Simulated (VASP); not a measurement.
# WC (P-6m2) in VASP: settings compared

The runs below take WC through relaxation of cell and atoms, single point, with PBE+D3(BJ), LDA, PBE+D4.

Program: VASP 6.6.1. These are calculated values, not measurements. Logs are shortened: lines on timing, memory, paths and dates and some standing lists are left out, and cuts for length are marked.

### 1 The cell of the first run

Symmetry: P-6m2, No. 187, hexagonal system. Conventional cell: a = 2.907 Å, b = 2.907 Å, c = 2.837 Å, α = 90.00°, β = 90.00°, γ = 120.00°. W (site symmetry -6m2) has 6 C at 2.20 Å and 8 W at 2.84 to 2.91 Å within 3.0 Å. C (site symmetry -6m2) has 6 W at 2.20 Å and 8 C at 2.84 to 2.91 Å within 3.0 Å.

### 2 Relaxation of cell and atoms, PBE+D3(BJ)

INCAR

```
SYSTEM = WC
PREC = Accurate
ENCUT = 600
EDIFF = 1E-7
ISMEAR = 1
SIGMA = 0.05
LREAL = .False.
LASPH = .True.
NELM = 120
ALGO = Normal
ISIF = 3
LWAVE = .False.
LCHARG = .False.
GGA = PE
IVDW = 12
IBRION = 2
NSW = 80
EDIFFG = -0.05
GGA_COMPAT = .False.
NELMIN = 4
```

KPOINTS

```
Automatic mesh
0
Gamma
  11 11 10
  0 0 0
```

POSCAR

```
WC
1.0
    2.9065000000      0.0000000000      0.0000000000
   -1.4532500000      2.5171028361      0.0000000000
    0.0000000000      0.0000000000      2.8366000000
W C
1 1
Direct
    0.0000000000      0.0000000000      0.0000000000
    0.6666666667      0.3333333333      0.5000000000
```

Potentials or basis: VASP PAW PBE potentials, release 64 (W_sv, C).

Started as:

```console
$ cat potpaw_PBE.64/W_sv/POTCAR potpaw_PBE.64/C/POTCAR > POTCAR
$ mpirun -np 1 vasp_std > vasp.out
```

OUTCAR:

```text
SYSTEM = WC
   PREC = Accurate
   ENCUT = 600
   EDIFF = 1E-7
   ISMEAR = 1
   LREAL = .False.
   LASPH = .True.
   NELM = 120
   ISIF = 3
   GGA = PE
   IVDW = 12
   IBRION = 2
   NSW = 80
   EDIFFG = -0.05
   NELMIN = 4
 IVDW          = 12

 ion  position               nearest neighbor table
   1  0.000  0.000  0.000-   2 2.20   2 2.20   2 2.20   2 2.20   2 2.20   2 2.20
   2  0.667  0.333  0.500-   1 2.20   1 2.20   1 2.20   1 2.20   1 2.20   1 2.20

  LATTYP: Found a hexagonal cell.
 ALAT       =     2.9065000000
 C/A-ratio  =     0.9759504559

  Lattice vectors:

 A1 = (   2.9065000000,   0.0000000000,   0.0000000000)
 A2 = (  -1.4532500000,   2.5171028361,   0.0000000000)
 A3 = (   0.0000000000,   0.0000000000,   2.8366000000)

Analysis of symmetry for initial positions (statically):
=====================================================================
 Subroutine PRICEL returns:
 Original cell was already a primitive cell.

 Routine SETGRP: Setting up the symmetry group for a
 hexagonal supercell.

 Subroutine GETGRP returns: Found 12 space group operations
 (whereof 12 operations were pure point group operations)
 out of a pool of 24 trial point group operations.

The static configuration has the point symmetry D_3h.

Analysis of symmetry for dynamics (positions and initial velocities):
=====================================================================
 Subroutine PRICEL returns:
 Original cell was already a primitive cell.

 Routine SETGRP: Setting up the symmetry group for a
 hexagonal supercell.

 Subroutine GETGRP returns: Found 12 space group operations
 (whereof 12 operations were pure point group operations)
 out of a pool of 24 trial point group operations.

The dynamic configuration has the point symmetry D_3h.

 Subroutine INISYM returns: Found 12 space group operations
 (whereof 12 operations are pure point group operations),
 and found     1 'primitive' translations

----------------------------------------------------------------------------------------

                                     Primitive cell

  volume of cell :      20.7525

  direct lattice vectors                    reciprocal lattice vectors
     2.906500000  0.000000000  0.000000000     0.344056425  0.198641070  0.000000000
    -1.453250000  2.517102836  0.000000000     0.000000000  0.397282139  0.000000000
[... 95 lines left out ...]
   PSTRESS=    0.0 pullay stress
   NELECT =      18.0000    total number of electrons
   NUPDOWN=      -1.0000    fix difference up-down
   EMIN   =  10.00;   EMAX   =-10.00  energy-range for DOS
   EFERMI =   0.00;   METHOD = LEGACY
   ISMEAR =     1;   SIGMA  =   0.05  broadening in eV -4-tet -1-fermi 0-gaus
   EFERMI_NEDOS =   21; number of points for ismear=-14 and -15
   IALGO  =     38    algorithm
   IMIX   =      4    mixing-type and parameters
     AMIX     =   0.40;   BMIX     =  1.00
     AMIX_MAG =   1.60;   BMIX_MAG =  1.00
  volume/ion in A,a.u.               =      10.38        70.02
  Fermi-wavevector in a.u.,A,eV,Ry     =   1.561262  2.950358 33.164744  2.437540
  Thomas-Fermi vector in A             =   2.664353
   LORBIT       =      0    0 simple, 1 ext, 2 COOP (PROOUT), +10 PAW based schemes
   GGA     = PE    functional components
   LHFCALC =     F    Hartree Fock is set to
   AEXX    =    0.0000 exact exchange contribution
   IVDW    =    12    specifies the selected vdW correction
   LEPSILON=     F    determine dielectric tensor
   LRPA    =     F    only Hartree local field effects (RPA)
 conjugate gradient relaxation of ions
 non-spin polarized calculation
 Methfessel and Paxton  Order N= 1 SIGMA  =   0.05
  energy-cutoff  :      600.00
  volume of cell :       20.75
 maximum number of plane-waves:       704
 NGX is ok and might be reduce to    24

 number of electron      18.0000000 magnetization

 Free energy of the ion-electron system (eV)
  ---------------------------------------------------
  ext. energy  EPLUGINS =         0.00000000
  ---------------------------------------------------
  free energy    TOTEN  =       -22.44399737 eV

  energy without entropy =      -22.44394828  energy(sigma->0) =      -22.44398101

 E-fermi :  11.1327     XC(G=0): -13.8004

 val. band max:       11.0676488374   @ k =   0.4545   0.0909   0.5000
 cond. band min:      11.1327429823   @ k =   0.2727   0.2727   0.0000
 fundamental gap:      0.0650941449
 Fermi energy:        11.1326626415

 k-point     1 :       0.0000    0.0000    0.0000
  band No.  band energies     occupation
      1     -62.9311      2.00000
      2     -26.9118      2.00000
      3     -26.8089      2.00000
      4     -26.8089      2.00000
      5      -3.3725      2.00000
      6       6.7637      2.00000
      7       7.7455      2.00000
      8       7.7455      2.00000
      9      11.1649      0.12118
     10      14.3095      0.00000
     11      14.3095      0.00000
     12      16.7008      0.00000
     13      16.7008      0.00000
[... 354 lines left out ...]
  band No.  band energies     occupation
      1     -62.8999      2.00000
      2     -27.1812      2.00000
      3     -26.9306      2.00000
      4     -26.9072      2.00000
      5      -1.8203      2.00000
      6       5.8243      2.00000
      7       7.5940      2.00000
      8       8.4367      2.00000
      9       9.2710      2.00000
     10      12.9635      0.00000
     11      15.1308      0.00000
     12      16.4754      0.00000
     13      17.0670      0.00000

 [... further k-points ...]

------------------------ aborting loop because EDIFF is reached ----------------------------------------

 Edisp (eV)   -0.92363

 E8    (eV) :    -0.4234

  FORCE on cell =-STRESS in cart. coord.  units (eV):
  Direction    XX          YY          ZZ          XY          YZ          ZX
  --------------------------------------------------------------------------------------
  -------------------------------------------------------------------------------------
  Total      -0.08291    -0.08291    -0.07920     0.00000     0.00000     0.00000
  in kB      -6.40062    -6.40062    -6.11479     0.00000     0.00000     0.00000
  external pressure =       -6.31 kB  Pullay stress =        0.00 kB

 VOLUME and BASIS-vectors are now :
 -----------------------------------------------------------------------------
  energy-cutoff  :      600.00
  volume of cell :       20.75
      direct lattice vectors                 reciprocal lattice vectors
     2.906500000  0.000000000  0.000000000     0.344056425  0.198641070  0.000000000
    -1.453250000  2.517102836  0.000000000     0.000000000  0.397282139  0.000000000
     0.000000000  0.000000000  2.836600000     0.000000000  0.000000000  0.352534725

 POSITION                                       TOTAL-FORCE (eV/Angst)
 -----------------------------------------------------------------------------------
      0.00000      0.00000      0.00000         0.000000     -0.000000      0.000000
      1.45325      0.83903      1.41830        -0.000000      0.000000      0.000000
 -----------------------------------------------------------------------------------
    total drift:                                0.000000     -0.000000      0.000000

  FREE ENERGIE OF THE ION-ELECTRON SYSTEM (eV)
  ---------------------------------------------------
  free  energy   TOTEN  =       -23.3676266634 eV

  energy  without entropy=      -23.3675775745  energy(sigma->0) =      -23.36761030

 reached required accuracy - stopping structural energy minimisation
```

OSZICAR:

```text
N       E                     dE             d eps       ncg     rms          rms(c)
DAV:   1     0.121947297724E+03    0.12195E+03   -0.10786E+04  2496   0.170E+03
DAV:   2    -0.212512555459E+02   -0.14320E+03   -0.13931E+03  2906   0.408E+02
DAV:   3    -0.254742345254E+02   -0.42230E+01   -0.41885E+01  3066   0.642E+01
DAV:   4    -0.255163402323E+02   -0.42106E-01   -0.42086E-01  2709   0.675E+00
DAV:   5    -0.255166856372E+02   -0.34540E-03   -0.34518E-03  3037   0.642E-01    0.324E+01
DAV:   6    -0.225365505801E+02    0.29801E+01   -0.95452E+00  2806   0.318E+01    0.865E+00
DAV:   7    -0.224710715486E+02    0.65479E-01   -0.40755E-01  2606   0.576E+00    0.611E+00
DAV:   8    -0.224454554636E+02    0.25616E-01   -0.71767E-02  2771   0.251E+00    0.893E-01
DAV:   9    -0.224440460494E+02    0.14094E-02   -0.44973E-03  2706   0.501E-01    0.120E-01
DAV:  10    -0.224440030918E+02    0.42958E-04   -0.27471E-04  2831   0.225E-01    0.912E-02
DAV:  11    -0.224439991261E+02    0.39657E-05   -0.46296E-05  2726   0.575E-02    0.127E-02
DAV:  12    -0.224439973165E+02    0.18096E-05   -0.70972E-06  2681   0.256E-02    0.413E-03
DAV:  13    -0.224439973717E+02   -0.55179E-07   -0.14768E-07  1975   0.429E-03
   1 F= -.23367627E+02 E0= -.23367610E+02  d E =-.233676E+02
```

CONTCAR:

```text
WC
   1.00000000000000
     2.9064999999999999    0.0000000000000000    0.0000000000000000
    -1.4532499999999999    2.5171028360999999    0.0000000000000000
     0.0000000000000000    0.0000000000000000    2.8365999999999998
  W               C
     1     1
Direct
     0.0000000000000000    0.0000000000000000    0.0000000000000000
     0.6666666667000030    0.3333333332999970    0.5000000000000000

  0.00000000E+00  0.00000000E+00  0.00000000E+00
  0.00000000E+00  0.00000000E+00  0.00000000E+00
```

Run time: 26 s. Hardware: 1 thread of Intel Xeon (Emerald Rapids), shared host; peak memory 0.18 GiB.

Results:

- Free energy: -23.3676 eV
- Pressure after relaxing: -0.6 GPa
- Band gap on the k mesh: zero (bands 9 and 10 overlap by 1.23 eV)
- Dispersion energy per atom: -0.462 eV

Final structure:
```yaml
crystal:
  lattice:
    - [2.90650, 0.00000, 0.00000]
    - [-1.45325, 2.51710, 0.00000]
    - [0.00000, 0.00000, 2.83660]
  atoms:
    - { symbol: W, position: [0.00000, 0.00000, 0.00000] }
    - { symbol: C, position: [0.66667, 0.33333, 0.50000] }
```

Caveat: spin-orbit coupling is left out, which moves the levels of the heavy elements.

### 3 Single point, LDA

This run uses another cell than the first one, of 10.13 Å³/atom.

INCAR

```
  PREC = Accurate
  ENCUT = 600
  EDIFF = 1E-6
  ISMEAR = 1
  SIGMA = 0.05
  LREAL = F
  LASPH = T
  NELM = 120
  ALGO = Normal
  ISIF = 2
  LWAVE = F
  LCHARG = F
  NBANDS = 16
  GGA_COMPAT = F
```

KPOINTS

```
Automatic mesh
0
Gamma
  11 11 10
```

POSCAR

```
WC
1.0
    2.8844255182      0.0000000000      0.0000000000
   -1.4422127591      2.4979857741      0.0000000000
    0.0000000000      0.0000000000      2.8120997992
W C
1 1
Direct
    0.0000000000      0.0000000000      0.0000000000
    0.6666666667      0.3333333333      0.5000000000
```

Potentials or basis: VASP PAW LDA potentials, release 64 (W_sv, C).

Started as:

```console
$ cat potpaw_LDA.64/W_sv/POTCAR potpaw_LDA.64/C/POTCAR > POTCAR
$ mpirun -np 1 vasp_std > vasp.out
```

Run time: 38 s. Hardware: 1 thread of Intel Xeon 8481C, shared host; peak memory 0.16 GiB.

The run converged. Its results:

- Free energy: -24.7004 eV
- Pressure: 2.6 GPa
- Band gap on the k mesh: zero (bands 9 and 10 overlap by 1.29 eV)

Stress tensor (GPa, compression positive):
```
2.47 0.00 0.00
0.00 2.47 0.00
0.00 0.00 2.96
```

Levels at points of the mesh, in eV from the Fermi level:
```
           k point  band 6  band 7  band 8  band 9  band 10  band 11  band 12  band 13
(0.00, 0.00, 0.00)   -4.55   -3.53   -3.53    0.05     3.21     3.21     5.66     5.66
(0.00, 0.00, 0.50)   -8.83   -2.18   -2.18   -0.73    -0.73     3.68     4.47     4.47
```

Caveat: spin-orbit coupling is left out, which moves the levels of the heavy elements.

### 4 Single point, PBE+D4

This run uses another cell than the first one, of 10.34 Å³/atom.

INCAR

```
SYSTEM = WC
  ALGO = Normal
  EDIFF = 1E-6
  ENCUT = 600
  GGA = PE
  GGA_COMPAT = .FALSE.
  ISIF = 2
  ISMEAR = 1
  IVDW = 13
  LASPH = .TRUE.
  LCHARG = .TRUE.
  LELF = .TRUE.
  LREAL = .FALSE.
  LVHAR = .TRUE.
  LWAVE = .FALSE.
  NBANDS = 16
  NELM = 120
  PREC = Accurate
  SIGMA = 0.05
```

KPOINTS

```
k-points
0
G
  11 11 10
  0 0 0
```

POSCAR

```
WC
1.0
    2.9036135883      0.0000000000      0.0000000000
   -1.4518067942      2.5146031303      0.0000000000
    0.0000000000      0.0000000000      2.8330375891
W C
1 1
Direct
    0.0000000000      0.0000000000      0.0000000000
    0.6666666667      0.3333333333      0.5000000000
```

Potentials or basis: VASP PAW PBE potentials, release 64 (W_sv, C).

Started as:

```console
$ cat potpaw_PBE.64/W_sv/POTCAR potpaw_PBE.64/C/POTCAR > POTCAR
$ mpirun -np 1 vasp_std > vasp.out
```

It took 22 s on 1 thread of Intel Xeon (Emerald Rapids), shared host; peak memory 0.17 GiB.

It converged, with:

| Item | Value |
| --- | --- |
| Free energy | -23.4187 eV |
| Pressure | 1.0 GPa |
| Band gap on the k mesh | zero (bands 9 and 10 overlap by 1.23 eV) |
| Dispersion energy per atom | -0.489 eV |

Stress tensor (GPa, compression positive):
```
0.96 0.00 0.00
0.00 0.96 0.00
0.00 0.00 1.23
```

Levels at points of the mesh, in eV from the Fermi level:
```csv
k point,band 5,band 6,band 7,band 8,band 9,band 10,band 11,band 12,band 13,band 14
"(0.00, 0.00, 0.00)",-14.53,-4.39,-3.40,-3.40,0.04,3.19,3.19,5.59,5.59,6.35
"(0.00, 0.00, 0.50)",-10.48,-8.73,-2.08,-2.08,-0.64,-0.64,3.63,4.48,4.48,9.94
```

Caveat: spin-orbit coupling is left out, which moves the levels of the heavy elements.

### 5 Summary

```csv
task,level,potentials or basis,cell,gap on the mesh (eV),pressure (GPa)
relaxation of cell and atoms,PBE+D3(BJ),"VASP PAW PBE potentials, release 64 (W_sv, C)","relaxed from a = 2.906, b = 2.907, c = 2.837 Å, angles 90.0, 90.0, 120.0°, 2 atoms",none,-0.6
single point,LDA,"VASP PAW LDA potentials, release 64 (W_sv, C)","a = 2.884, b = 2.884, c = 2.812 Å, angles 90.0, 90.0, 120.0°, 2 atoms",none,2.6
single point,PBE+D4,"VASP PAW PBE potentials, release 64 (W_sv, C)","a = 2.904, b = 2.904, c = 2.833 Å, angles 90.0, 90.0, 120.0°, 2 atoms",none,1.0
```

Alike in all rows: no spin polarisation; k mesh 11 × 11 × 10; cutoff (eV) 600; smearing methfessel-paxton 0.05 eV.

Caveats: spin-orbit coupling is left out, which moves the levels of the heavy elements.

Absolute energies hang on the potentials; compare differences alone.

The gap in the log of VASP goes by the Fermi energy; the results here count the filled bands.